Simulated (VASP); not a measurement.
# ZnCu (Pm-3m) in VASP: single point with PBE

Aim: the single point of ZnCu with PBE.

Everything below comes from runs of VASP 6.6.1. Logs are shortened: lines on timing, memory, paths and dates and some standing lists are left out, and cuts for length are marked.

**1. The cell of the first run**

Symmetry: Pm-3m, No. 221, cubic system. Conventional cell: a = 2.945 Å, b = 2.945 Å, c = 2.945 Å, α = 90.00°, β = 90.00°, γ = 90.00°. Within 3.4 Å of Zn (site symmetry m-3m) lie 8 Cu at 2.55 Å and 6 Zn at 2.94 Å. Cu (site symmetry m-3m) has 8 Zn at 2.55 Å and 6 Cu at 2.94 Å within 3.4 Å.

**2. Single point, PBE**

INCAR reads:

```
SYSTEM = ZnCu
PREC = Accurate ; ENCUT = 600
EDIFF = 1E-6 ; ISMEAR = -1
SIGMA = 0.1 ; LREAL = .FALSE.
LASPH = .TRUE. ; NELM = 120
ALGO = Normal ; ISIF = 2
LWAVE = .FALSE. ; LCHARG = .TRUE.
GGA = PE ; LELF = .TRUE.
LVHAR = .TRUE. ; NBANDS = 18
GGA_COMPAT = .FALSE.
```

KPOINTS reads:

```
Automatic mesh
0
G
  9 9 9
  0 0 0
```

POSCAR reads:

```
ZnCu
1.0
    2.9450000000      0.0000000000      0.0000000000
    0.0000000000      2.9450000000      0.0000000000
    0.0000000000      0.0000000000      2.9450000000
Zn Cu
1 1
Direct
    0.5000000000      0.5000000000      0.5000000000
    0.0000000000      0.0000000000      0.0000000000
```

Potentials or basis: VASP PAW PBE potentials, release 64 (Zn, Cu).

Started as:

```bash
cat potpaw_PBE.64/Zn/POTCAR potpaw_PBE.64/Cu/POTCAR > POTCAR
mpirun -np 1 vasp_std > vasp.out
```

OUTCAR:

```text
SYSTEM = ZnCu
   PREC = Accurate
   ENCUT = 600
   EDIFF = 1E-6
   ISMEAR = -1
   LREAL = .FALSE.
   LASPH = .TRUE.
   NELM = 120
   ISIF = 2
   GGA = PE

 ion  position               nearest neighbor table
   1  0.500  0.500  0.500-   2 2.55   2 2.55   2 2.55   2 2.55   2 2.55   2 2.55   2 2.55   2 2.55

   2  0.000  0.000  0.000-   1 2.55   1 2.55   1 2.55   1 2.55   1 2.55   1 2.55   1 2.55   1 2.55

  LATTYP: Found a simple cubic cell.
 ALAT       =     2.9450000000

  Lattice vectors:

 A1 = (   2.9450000000,   0.0000000000,   0.0000000000)
 A2 = (   0.0000000000,   2.9450000000,   0.0000000000)
 A3 = (   0.0000000000,   0.0000000000,   2.9450000000)

Analysis of symmetry for initial positions (statically):
=====================================================================
 Subroutine PRICEL returns:
 Original cell was already a primitive cell.

 Routine SETGRP: Setting up the symmetry group for a
 simple cubic supercell.

 Subroutine GETGRP returns: Found 48 space group operations
 (whereof 48 operations were pure point group operations)
 out of a pool of 48 trial point group operations.

The static configuration has the point symmetry O_h .

Analysis of symmetry for dynamics (positions and initial velocities):
=====================================================================
 Subroutine PRICEL returns:
 Original cell was already a primitive cell.

 Routine SETGRP: Setting up the symmetry group for a
 simple cubic supercell.

 Subroutine GETGRP returns: Found 48 space group operations
 (whereof 48 operations were pure point group operations)
 out of a pool of 48 trial point group operations.

The dynamic configuration has the point symmetry O_h .

 Subroutine INISYM returns: Found 48 space group operations
 (whereof 48 operations are pure point group operations),
 and found     1 'primitive' translations

----------------------------------------------------------------------------------------

                                     Primitive cell

  volume of cell :      25.5421

  direct lattice vectors                    reciprocal lattice vectors
     2.945000000  0.000000000  0.000000000     0.339558574  0.000000000  0.000000000
     0.000000000  2.945000000  0.000000000     0.000000000  0.339558574  0.000000000
     0.000000000  0.000000000  2.945000000     0.000000000  0.000000000  0.339558574

  length of vectors
     2.945000000  2.945000000  2.945000000     0.339558574  0.339558574  0.339558574

  position of ions in fractional coordinates (direct lattice)
     0.500000000  0.500000000  0.500000000
     0.000000000  0.000000000  0.000000000

  ion indices of the primitive-cell ions
   primitive index   ion index
                 1           1
                 2           2

----------------------------------------------------------------------------------------

 KPOINTS: Automatic mesh

Automatic generation of k-mesh.
 Grid dimensions read from file:
 generate k-points for:    9    9    9

 Generating k-lattice:

  Cartesian coordinates                     Fractional coordinates (reciprocal lattice)
     0.037728730  0.000000000  0.000000000     0.111111111  0.000000000  0.000000000
     0.000000000  0.037728730  0.000000000     0.000000000  0.111111111  0.000000000
     0.000000000  0.000000000  0.037728730     0.000000000  0.000000000  0.111111111

  Length of vectors
     0.037728730  0.037728730  0.037728730

  Shift w.r.t. Gamma in fractional coordinates (k-lattice)
     0.000000000  0.000000000  0.000000000

 Subroutine IBZKPT returns following result:
 ===========================================

 Found     35 irreducible k-points:

 Following reciprocal coordinates:
            Coordinates               Weight
  0.000000  0.000000  0.000000      1.000000
  0.111111  0.000000  0.000000      6.000000
  0.222222  0.000000  0.000000      6.000000
  0.333333  0.000000  0.000000      6.000000
  0.444444  0.000000  0.000000      6.000000
  0.111111  0.111111  0.000000     12.000000
[... 16 lines left out ...]
  0.333333  0.333333  0.111111     24.000000
  0.444444  0.333333  0.111111     48.000000
 [... further k-points ...]
   k-points           NKPTS =     35   k-points in BZ     NKDIM =     35   number of bands    NBANDS=     18
   number of dos      NEDOS =    301   number of ions     NIONS =      2
   total plane-waves  NPLWV =  13824
   dimension x,y,z NGX =    24 NGY =   24 NGZ =   24
   dimension x,y,z NGXF=    48 NGYF=   48 NGZF=   48
   ions per type =               1   1
   NGX,Y,Z   is equivalent  to a cutoff of  13.55, 13.55, 13.55 a.u.
   NGXF,Y,Z  is equivalent  to a cutoff of  27.10, 27.10, 27.10 a.u.
 SYSTEM =  ZnCu
   PREC   = accura    normal or accurate (medium, high low for compatibility)
   ISTART =      0    job   : 0-new  1-cont  2-samecut
   ICHARG =      2    charge: 1-file 2-atom 10-const
   ISPIN  =      1    spin polarized calculation?
   LNONCOLLINEAR =      F non collinear calculations
   LSORBIT =      F    spin-orbit coupling
   LASPH  =      T    aspherical Exc in radial PAW
   ENCUT  =  600.0 eV  44.10 Ry    6.64 a.u.   5.88  5.88  5.88*2*pi/ulx,y,z
   NELM   =    120;   NELMIN=  2; NELMDL= -5     # of ELM steps
   EDIFF  = 0.1E-05   stopping-criterion for ELM
   LREAL  =      F    real-space projection
   EDIFFG = 0.1E-04   stopping-criterion for IOM
   NSW    =      0    number of steps for IOM
   IBRION =     -1    ionic relax: 0-MD 1-quasi-New 2-CG
   NFREE  =      0    steps in history (QN), initial steepest desc. (CG)
   ISIF   =      2    stress and relaxation
   ISYM   =      2    0-nonsym 1-usesym 2-fastsym
   POTIM  = 0.5000    time-step for ionic-motion
   TEBEG  =    0.0;   TEEND  =   0.0 temperature during run
   PSTRESS=    0.0 pullay stress
   NELECT =      23.0000    total number of electrons
   NUPDOWN=      -1.0000    fix difference up-down
   EMIN   =  10.00;   EMAX   =-10.00  energy-range for DOS
   EFERMI =   0.00;   METHOD = LEGACY
   ISMEAR =    -1;   SIGMA  =   0.10  broadening in eV -4-tet -1-fermi 0-gaus
   EFERMI_NEDOS =   21; number of points for ismear=-14 and -15
   IALGO  =     38    algorithm
   IMIX   =      4    mixing-type and parameters
     AMIX     =   0.40;   BMIX     =  1.00
     AMIX_MAG =   1.60;   BMIX_MAG =  1.00
  volume/ion in A,a.u.               =      12.77        86.18
  Fermi-wavevector in a.u.,A,eV,Ry     =   1.580880  2.987429 34.003415  2.499180
  Thomas-Fermi vector in A             =   2.681040
   LORBIT       =      0    0 simple, 1 ext, 2 COOP (PROOUT), +10 PAW based schemes
   GGA     = PE    functional components
   LHFCALC =     F    Hartree Fock is set to
   AEXX    =    0.0000 exact exchange contribution
   IVDW    =     0    specifies the selected vdW correction
   LEPSILON=     F    determine dielectric tensor
   LRPA    =     F    only Hartree local field effects (RPA)
 non-spin polarized calculation
  energy-cutoff  :      600.00
  volume of cell :       25.54
 maximum number of plane-waves:       870
 NGX is ok and might be reduce to    24

 number of electron      23.0000000 magnetization

 Free energy of the ion-electron system (eV)
  ---------------------------------------------------
  ext. energy  EPLUGINS =         0.00000000
  ---------------------------------------------------
  free energy    TOTEN  =        -5.00312363 eV

  energy without entropy =       -4.98361067  energy(sigma->0) =       -4.99336715

 E-fermi :   5.5828     XC(G=0): -12.4013

 val. band max:        5.5386557868   @ k =   0.3333   0.3333   0.0000
 cond. band min:       5.7277134421   @ k =   0.4444   0.4444   0.2222
 fundamental gap:      0.1890576554
 Fermi energy:         5.5827514638

 k-point     1 :       0.0000    0.0000    0.0000
  band No.  band energies     occupation
      1      -4.7962      2.00000
      2      -2.3061      2.00000
      3      -2.3061      2.00000
      4      -1.6109      2.00000
      5      -1.6109      2.00000
      6      -1.6109      2.00000
[... 10 lines left out ...]
     17      17.8233      0.00000
     18      28.9808      0.00000

 k-point     2 :       0.1111    0.0000    0.0000
  band No.  band energies     occupation
      1      -4.5734      2.00000
      2      -2.2808      2.00000
      3      -2.2584      2.00000
      4      -1.6302      2.00000
      5      -1.6302      2.00000
      6      -1.6013      2.00000
[... 10 lines left out ...]
     17      19.4892      0.00000
     18      26.9718      0.00000

 k-point     3 :       0.2222    0.0000    0.0000
  band No.  band energies     occupation
      1      -3.9260      2.00000
      2      -2.2154      2.00000
      3      -2.1212      2.00000
      4      -1.6788      2.00000
      5      -1.6788      2.00000
      6      -1.5768      2.00000
[... 10 lines left out ...]
     17      23.4518      0.00000
     18      24.1919      0.00000

 k-point     4 :       0.3333    0.0000    0.0000
  band No.  band energies     occupation
      1      -2.9867      2.00000
      2      -2.1391      2.00000
      3      -1.8439      2.00000
      4      -1.7337      2.00000
      5      -1.7337      2.00000
      6      -1.5486      2.00000
[... 375 lines left out ...]
      4      -1.8221      2.00000
      5      -1.7152      2.00000
      6      -0.0475      2.00000
[... 10 lines left out ...]
     17      22.0201      0.00000
     18      22.9933      0.00000

 k-point    23 :       0.3333    0.3333    0.1111
  band No.  band energies     occupation
      1      -2.3346      2.00000
      2      -2.0902      2.00000
      3      -1.8448      2.00000
      4      -1.8049      2.00000
      5      -1.6294      2.00000
      6      -0.4723      2.00000
[... 10 lines left out ...]
     17      19.9581      0.00000
     18      21.7438      0.00000

 k-point    24 :       0.4444    0.3333    0.1111
  band No.  band energies     occupation
      1      -2.3581      2.00000
      2      -2.0844      2.00000
      3      -1.8879      2.00000
      4      -1.8303      2.00000
      5      -1.5263      2.00000
      6       0.4690      2.00000
[... 10 lines left out ...]
     17      20.8369      0.00000
     18      21.9624      0.00000

 [... further k-points ...]

------------------------ aborting loop because EDIFF is reached ----------------------------------------

  FORCE on cell =-STRESS in cart. coord.  units (eV):
  Direction    XX          YY          ZZ          XY          YZ          ZX
  --------------------------------------------------------------------------------------
  -------------------------------------------------------------------------------------
  Total        0.4918489      0.4918489      0.4918489      0.0000000      0.0000000     -0.0000000
  in kB       30.8522186     30.8522186     30.8522186      0.0000000      0.0000000     -0.0000000
  external PRESSURE =      30.8522186 kB  Pullay stress =       0.0000000 kB

 VOLUME and BASIS-vectors are now :
 -----------------------------------------------------------------------------
  energy-cutoff  :      600.00
  volume of cell :       25.54
      direct lattice vectors                 reciprocal lattice vectors
     2.945000000  0.000000000  0.000000000     0.339558574  0.000000000  0.000000000
     0.000000000  2.945000000  0.000000000     0.000000000  0.339558574  0.000000000
     0.000000000  0.000000000  2.945000000     0.000000000  0.000000000  0.339558574

 POSITION                                       TOTAL-FORCE (eV/Angst)
 -----------------------------------------------------------------------------------
      1.47250      1.47250      1.47250         0.000000      0.000000      0.000000
      0.00000      0.00000      0.00000         0.000000      0.000000      0.000000
 -----------------------------------------------------------------------------------
    total drift:                                0.000000      0.000000     -0.000000

  FREE ENERGIE OF THE ION-ELECTRON SYSTEM (eV)
  ---------------------------------------------------
  free  energy   TOTEN  =        -5.0031236310 eV

  energy  without entropy=       -4.9836106733  energy(sigma->0) =       -4.99336715
```

It took 21 s on 1 thread of Intel Xeon 8481C, shared host; peak memory 0.15 GiB.

Results:

```
Free energy            : -5.0031 eV
Pressure               : 3.1 GPa
Band gap on the k mesh : zero (an odd number of electrons rules out a gap without spin polarisation)
```

Caveat: the cell stands under pressure.

The gap in the log of VASP goes by the Fermi energy; the results here count the filled bands.